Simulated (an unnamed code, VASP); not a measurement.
**In2SbO6: VASP beside the unnamed code**

```
CELL_PARAMETERS angstrom
0.00000 3.98336 0.00000
6.71124 -1.99168 0.00000
1.25200 0.00000 -4.96061
ATOMIC_POSITIONS crystal
O 0.37853 0.75707 0.78464
O 0.62147 0.24293 0.21536
O 0.73856 0.47712 0.70614
O 0.26144 0.52288 0.29386
O 0.95083 0.90167 0.32001
O 0.04917 0.09833 0.67999
Sb 0.50000 0.00000 0.50000
In 0.80250 0.60500 0.23830
In 0.19750 0.39500 0.76170
```

Alike in both runs: functional PBE; k mesh 5 × 5 × 4; no spin polarisation.

The unnamed code relaxed the structure, and its values are those at the end. VASP's run is a single point on that final structure, the one shown.

```csv
,VASP,unnamed code
version,VASP 6.6.1,unnamed code
potentials or method,"VASP PAW PBE potentials, release 64 (O, Sb_d_GW, In_d)",PAW plane waves
plane-wave cutoff (eV),700,420
occupations,"fermi-dirac, width 0.1 eV",fermi-dirac
valence electrons in the cell,77,77
```

|  | VASP | unnamed code | unnamed code less VASP |
| --- | --- | --- | --- |
| pressure (GPa) | -6.6 | -6.8 | -0.14 |
| rms of the force components (eV/Å) | 0.034 | 0.001 | -0.0333 |

The unnamed code's warnings: stress scf threshold loose.

Spin-orbit coupling is off throughout.

Run times:

- unnamed code: 48 s of wall time on 2 threads of an Intel Xeon Platinum 8559C (Emerald Rapids), started by `dft run input.yaml --threads 2 --pin off --max-ram 3584MiB --backend cpu --events-out ev --progress --plain --runs-dir out`.

Each run was timed once on a host shared with other jobs, which can slow it. The unnamed code's time covers its whole relaxation, of 11 steps. The unnamed code was a development build. These times show the scale of the cost.
